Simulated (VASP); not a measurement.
A run of VASP 6.6.1:

Contents of INCAR:

```
  PREC = Accurate
  ENCUT = 500
  EDIFF = 1E-7
  ISMEAR = 0
  SIGMA = 0.02
  LREAL = F
  LASPH = T
  NELM = 120
  ALGO = Normal
  ISIF = 3
  LWAVE = F
  LCHARG = F
  GGA = PE
  IVDW = 12
  IBRION = 2
  NSW = 100
  EDIFFG = -0.01
  GGA_COMPAT = F
  NELMIN = 4
```

The input KPOINTS:

```
Automatic mesh
0
Gamma
  10 10 10
```

The input POSCAR:

```
ZnS
1.0
    0.0000000000      2.6936829100      2.6936829100
    2.6936829100      0.0000000000      2.6936829100
    2.6936829100      2.6936829100      0.0000000000
Zn S
1 1
Direct
    0.0000000000      0.0000000000      0.0000000000
    0.2500000000      0.2500000000      0.2500000000
```

Potentials or basis: VASP PAW PBE potentials, release 64 (Zn, S).

Command:

```sh
$ cat potpaw_PBE.64/Zn/POTCAR potpaw_PBE.64/S/POTCAR > POTCAR
$ mpirun -np 1 vasp_std > vasp.out
```

Hardware: 1 thread of Intel Xeon 8481C (shared host).

Q: How long does it take, and how much memory?

A: It took 34 s on 1 thread of Intel Xeon 8481C (shared host), peak memory 0.18 GiB. Counts: scf iterations 28, k points 47, ion steps 3.
